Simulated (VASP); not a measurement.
Here is a VASP 6.6.1 calculation.

File INCAR:

```
ALGO = Normal ; EDIFF = 1E-6
ENCUT = 500 ; GGA = PE
GGA_COMPAT = False ; ISIF = 2
ISMEAR = -4 ; LASPH = True
LCHARG = False ; LREAL = False
LWAVE = False ; NBANDS = 20
NELM = 120 ; PREC = Accurate
SIGMA = 0.1
```

Contents of KPOINTS:

```
k-points
0
Gamma
  10 10 10
```

The input POSCAR:

```
PbS2
1.0
    0.0000000000      3.3910162477      3.3910162477
    3.3910162477      0.0000000000      3.3910162477
    3.3910162477      3.3910162477      0.0000000000
Pb S
1 2
Direct
    0.0000000000      0.0000000000      0.0000000000
    0.2500000000      0.2500000000      0.2500000000
    0.7500000000      0.7500000000      0.7500000000
```

Potentials or basis: VASP PAW PBE potentials, release 64 (Pb_d, S).

Command:

```bash
$ cat potpaw_PBE.64/Pb_d/POTCAR potpaw_PBE.64/S/POTCAR > POTCAR
$ mpirun -np 1 vasp_std > vasp.out
```

Problem. Estimate the band gap on the k mesh.

Solution. Zero (bands 13 and 14 overlap by 1.26 eV).

Problem. Estimate the pressure.

Solution. 0.2 GPa.

Caveat: spin-orbit coupling is left out, which moves the levels of the heavy elements; tetrahedron occupations give inexact forces and stress in metals.

Timing: the PBE single point behind this (3 atoms in its input) took 89 s on one MPI rank of Intel Xeon 8259CL. The host was shared with other jobs, which can slow a run.
